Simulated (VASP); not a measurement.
System: MgSn7O15 (a cell with a defect).

```
Sn O Mg
1.0
     4.82746    4.82746    0.00000
    -4.82746    4.82746    0.00000
     0.00000    0.00000    6.47591
Sn O Mg
7 15 1
Cartesian
  -2.3156 2.5161 1.5259
  2.4137 2.4234 1.6223
  -0.0224 -0.0130 0.0052
  0.0727 4.9101 0.0047
  -2.3211 2.5148 4.9666
  2.4177 2.4257 4.8597
  -0.0062 0.0046 3.2418
  -3.8862 3.8613 1.6364
  0.9724 3.9446 1.6333
  -1.0034 0.9180 1.6391
  -0.9180 5.7829 1.6354
  1.4172 1.4654 -0.0017
  1.5351 6.4060 0.0094
  -1.3850 3.4046 0.0066
  3.3808 3.3486 0.0051
  -3.8912 3.8552 4.8461
  0.9867 3.9651 4.8428
  -1.0087 0.9175 4.8473
  -0.9134 5.7823 4.8473
  1.4332 1.4844 3.2437
  -1.6316 3.1868 3.2487
  3.3877 3.3502 3.2413
  -0.1711 4.6613 3.2393
```

Base run:

* Program: VASP 6.6.1
* Functional: r2SCAN
* Potentials or basis: VASP PAW PBE potentials, release 64 (Sn_d, O, Mg)
* Cutoff: 580 eV
* k mesh: 1 × 1 × 1, shifted
* Occupations: fermi-dirac, width 0.01 eV
* Spin: no spin polarisation

Its results: band gap on the k mesh 2.23 eV; pressure -6.3 GPa; largest force 0.234 eV/Å.

**Question.** The run is repeated on the same cell with these changes: functional from r2SCAN to LDA; potentials or basis from VASP PAW PBE potentials, release 64 (Sn_d, O, Mg) to VASP PAW LDA potentials, release 64 (Sn_d, O, Mg); cutoff from 580 eV to 520 eV. What comes out?

**Answer.** Band gap on the k mesh 1.73 eV; pressure -9.4 GPa; largest force 0.271 eV/Å.

Caveats: spin-orbit coupling is left out, which moves the levels of the heavy elements; the PAW data sets were made with another functional, which shifts forces and pressure a little (at least some runs).

A k mesh can miss the band edges.

Wall times with 23 atoms in the input: LDA single point, 3.5 min; r2SCAN single point, 14 min. They ran on one MPI rank of Intel Xeon 8259CL. Launch command: `mpirun -np 1 vasp_std > vasp.out`. Each time covers all that its run computed. The hosts were shared with other jobs, which can slow a run.
